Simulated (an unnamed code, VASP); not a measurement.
C: VASP beside the unnamed code

```
C
1.0
    -0.01298    1.78495    1.78495
     1.78495   -0.01298    1.78495
     1.78495    1.78495   -0.01298
C
2
Direct
  0.99995 0.99995 0.99995
  0.25005 0.25005 0.25005
```

Change from the starting cell: epitaxial_111 strain +1.0%.

Alike in both runs: task single point; functional r2SCAN; k mesh 12 × 12 × 12; no spin polarisation.

|  | VASP | unnamed code |
| --- | --- | --- |
| version | VASP 6.6.1 | unnamed code |
| potentials or method | VASP PAW PBE potentials, release 64 (C_h) | plane waves, PAW |
| plane-wave cutoff (eV) | 1430 | 500 |
| occupations | gaussian, width 0.01 eV | fixed |
| valence electrons in the cell | 8 | 8 |

```csv
,VASP,unnamed code,unnamed code less VASP
gap on the k mesh at the Fermi level (eV),4.33,4.33,-0.002
pressure (GPa),-8.8,-8.2,+0.61
"traceless stress, the component that is largest in VASP (GPa)",4.09,4.09,-0.002
```

VASP's potentials were made for PBE, not for r2SCAN.

Run times:

|  | VASP | unnamed code |
| --- | --- | --- |
| wall time | not given | 1.4 s |
| run on | 1 core | 2 threads |
| processor | Intel Xeon Platinum 8259CL (Skylake/Cascade Lake) | AMD EPYC 7R13 (Zen 3) |
| launch command | `mpirun -np 1 vasp_std > vasp.out` | `dft run input.yaml --threads 2 --pin off --max-ram 29491MiB --backend cpu --events-out ev --progress --plain --runs-dir out` |

Each time is that of a single run on a shared host, so it is rough. A run may also have computed things that aren't shown. The unnamed code was a development build.
